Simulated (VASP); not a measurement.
Input of a VASP 6.6.1 run:

INCAR

```
SYSTEM = WSe2
PREC = Accurate
ENCUT = 400
EDIFF = 1E-6
ISMEAR = 0
SIGMA = 0.04
LREAL = .FALSE.
LASPH = .TRUE.
NELM = 120
ALGO = Normal
ISIF = 2
LWAVE = .FALSE.
LCHARG = .FALSE.
LDIPOL = .TRUE.
IDIPOL = 3
DIPOL = 0.5 0.5 0.375
GGA = PS
IVDW = 12
NBANDS = 20
GGA_COMPAT = .FALSE.
NELMDL = -8
```

File KPOINTS:

```
Automatic mesh
0
G
  12 12 1
  0 0 0
```

Contents of POSCAR:

```
WSe2
1.0
    3.2803609098      0.0000000000      0.0000000000
   -1.6401804549      2.8408758815      0.0000000000
    0.0000000000      0.0000000000     24.4200000000
Se W
2 1
Direct
    0.6666666667      0.3333333333      0.3063822715
    0.6666666667      0.3333333333      0.4426647375
    0.3333333333      0.6666666667      0.3746043440
```

Potentials or basis: VASP PAW PBE potentials, release 64 (Se, W_sv).

Command:

```console
$ cat potpaw_PBE.64/Se/POTCAR potpaw_PBE.64/W_sv/POTCAR > POTCAR
$ mpirun -np 1 vasp_std > vasp.out
```

What does it give for the dispersion energy per atom?

-0.286 eV.

Predict the largest force.

0.117 eV/Å.

Forces in eV/Å, atoms in the order of the input:
```
Se   0.000  0.000 -0.058
Se   0.000  0.000  0.117
W    0.000  0.000 -0.059
```

Caveat: the PAW data sets were made with another functional, which shifts forces and pressure a little.

Time and hardware: the PBEsol+D3(BJ) single point behind this (3 atoms in its input) needed 3.6 min on one MPI rank of Intel Xeon 8259CL. The host was shared, so the time is rough.
